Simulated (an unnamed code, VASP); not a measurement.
# Two plane-wave programs on C

```xyz
10
Lattice="-2.1294 -1.2294 0.0089 1.3950 0.0000 -3.6324 3.5736 -9.4256 3.6117" Properties=species:S:1:pos:R:3 pbc="T T T"
C    -1.2091   -1.5983   -0.3575
C     0.9203   -2.8277   -0.3663
C     3.0497   -4.0571   -0.3752
C     3.0497   -6.5160   -0.3752
C     5.1791   -7.7454   -0.3841
C     3.0743   -8.9749    3.2510
C     0.2105   -1.5983   -0.3637
C     0.2105   -4.0571   -0.3637
C     2.3399   -5.2866   -0.3725
C     4.4693   -6.5160   -0.3814
```

Alike in both runs: task single point; functional PBEsol; k mesh 11 × 7 × 3; occupations gaussian, width 0.05 eV; no spin polarisation.

|  | VASP | unnamed code |
| --- | --- | --- |
| version | VASP 6.6.1 | unnamed code |
| potentials or method | VASP PAW PBE potentials, release 64 (C) | scalar-relativistic, plane waves, PAW |
| plane-wave cutoff (eV) | 520 | 420 |
| valence electrons in the cell | 40 | 40 |

VASP gave:

- gap on the k mesh at the Fermi level (eV): 0.15
- least direct gap on the mesh (eV): 0.15
- pressure (GPa): 1.3
- traceless stress, the component that is largest in VASP (GPa): 25.85
- rms of the force components (eV/Å): 1.991

Q: Which values does the unnamed code return?

A: gap on the k mesh at the Fermi level (eV): 0.15; least direct gap on the mesh (eV): 0.15; pressure (GPa): 0.7; traceless stress, the component that is largest in VASP (GPa): 25.55; rms of the force components (eV/Å): 1.994.

VASP's potentials were made for PBE, not for PBEsol. Atom by atom the forces differ by 0.011 eV/Å (rms over components).

Cost of the runs:

|  | VASP | unnamed code |
| --- | --- | --- |
| wall time | not given | 13 s |
| run on | 1 core | 2 threads |
| processor | Intel Xeon 6975P-C (Granite Rapids) | AMD EPYC 7R43 (Zen 3) |
| launch command | `mpirun -np 1 vasp_std > vasp.out` | `dft run input.yaml --threads 2 --pin off --max-ram 5120MiB --backend cpu --events-out ev --progress --plain --runs-dir out` |

Each time is that of a single run on a host shared with other jobs, which can slow it. A time includes anything else that the run computed. The unnamed code was a development build. These times show the scale of the cost.
